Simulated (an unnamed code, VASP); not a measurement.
**One calculation of GaAs, two programs**

```
Ga As
1.0
    -0.01446    2.81588    2.84219
     2.81588   -0.01446    2.84219
     2.80142    2.80142    0.00000
Ga As
1 1
Direct
  0.99928 0.99928 0.00072
  0.25072 0.25072 0.24928
```

Change from the starting cell: strained cell.

Alike in both runs: functional PBEsol; k mesh 10 × 10 × 10; occupations gaussian, width 0.02 eV; no spin polarisation.

The unnamed code relaxed the structure, and its values are those at the end. VASP's run is a single point on that final structure, the one shown.

|  | VASP | unnamed code |
| --- | --- | --- |
| version | VASP 6.6.1 | unnamed code |
| potentials or method | VASP PAW PBE potentials, release 64 (Ga_d, As) | scalar-relativistic, plane waves, PAW |
| plane-wave cutoff (eV) | 500 | 600 |
| valence electrons in the cell | 18 | 28 |

```tsv
	VASP	unnamed code	unnamed code less VASP
gap on the k mesh at the Fermi level (eV)	0.41	0.40	-0.010
least direct gap on the mesh (eV)	0.41	0.40	-0.010
pressure (GPa)	0.5	0.4	-0.14
```

VASP's potentials were made for PBE, not for PBEsol, and the unnamed code warns of the same on its side. The functional is the same, so the differences come from potentials, cutoffs and numerics. VASP's potentials hold 18 valence electrons a cell and the unnamed code's 28, so a difference there can come from the potentials and not from the codes. The unnamed code's warnings: stress scf threshold loose.

How long it took:

|  | unnamed code | VASP |
| --- | --- | --- |
| wall time | 13 s | not given |
| run on | 3 threads | 1 core |
| processor | Intel Xeon at 2.3 GHz | Intel Xeon 8259CL |
| launch command | `dft run input.yaml --threads 3 --pin off --max-ram 6144MiB --backend cpu --events-out ev --progress --plain --runs-dir out` | `mpirun -np 1 vasp_std > vasp.out` |

Each run was timed once on a host shared with other jobs, which can slow it. The unnamed code's time covers its whole relaxation, of 2 steps. The unnamed code was a development build.
